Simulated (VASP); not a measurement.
A run of VASP 6.6.1 is set up as follows.

The input POSCAR:

```
F
1.0
    2.4131009888     -1.6000012565      0.1027353268
    2.4131009888      1.6000012565      0.1027353268
   -0.2894017999      0.0000000000      6.4767010582
F
4
Direct
    0.5961378966      0.9038635765      0.5971035970
    0.0961364235      0.4038621034      0.9028964030
    0.4038621034      0.0961364235      0.4028964030
    0.9038635765      0.5961378966      0.0971035970
```

The input INCAR.step1:

```
SYSTEM = F
PREC = Accurate ; ENCUT = 520
ISMEAR = 0 ; SIGMA = 0.01
LREAL = .False. ; LASPH = .True.
NELM = 80 ; NBANDS = 22
GGA = PE ; ALGO = Normal
EDIFF = 1E-4 ; LWAVE = .True.
LCHARG = .False.
```

The input INCAR.step2:

```
SYSTEM = F
PREC = Accurate ; ENCUT = 520
EDIFF = 1E-7 ; ISMEAR = 0
SIGMA = 0.01 ; LREAL = .False.
LASPH = .True. ; NELM = 80
ALGO = Normal ; ISIF = 2
LWAVE = .False. ; LCHARG = .True.
METAGGA = R2SCAN ; LMIXTAU = .True.
LELF = .True. ; LVHAR = .True.
NBANDS = 22 ; ISTART = 1
```

The input KPOINTS:

```
Automatic mesh
0
Gamma
  10 10 4
  0 0 0
```

Potentials or basis: VASP PAW PBE potentials, release 64 (F).

Run with:

```console
$ cat potpaw_PBE.64/F/POTCAR > POTCAR
$ cp INCAR.step1 INCAR
$ mpirun -np 1 vasp_std > vasp.out
$ cp INCAR.step2 INCAR
$ mpirun -np 1 vasp_std > vasp.out
```

Q: Predict the largest force.

A: 0.544 eV/Å.

Q: Estimate the pressure.

A: 2.2 GPa.

Stress tensor (GPa, compression positive):
```
 0.75  0.00 -0.15
 0.00  1.50  0.00
-0.15  0.00  4.29
```

Caveat: the cell differs from its parent crystal (biaxial xy strain -1.9%); the PAW data sets were made with another functional, which shifts forces and pressure a little.

The r2SCAN single point behind this (4 atoms in its input) took 8.4 min of wall time on one MPI rank of Intel Xeon 8259CL. The host was shared with other jobs.
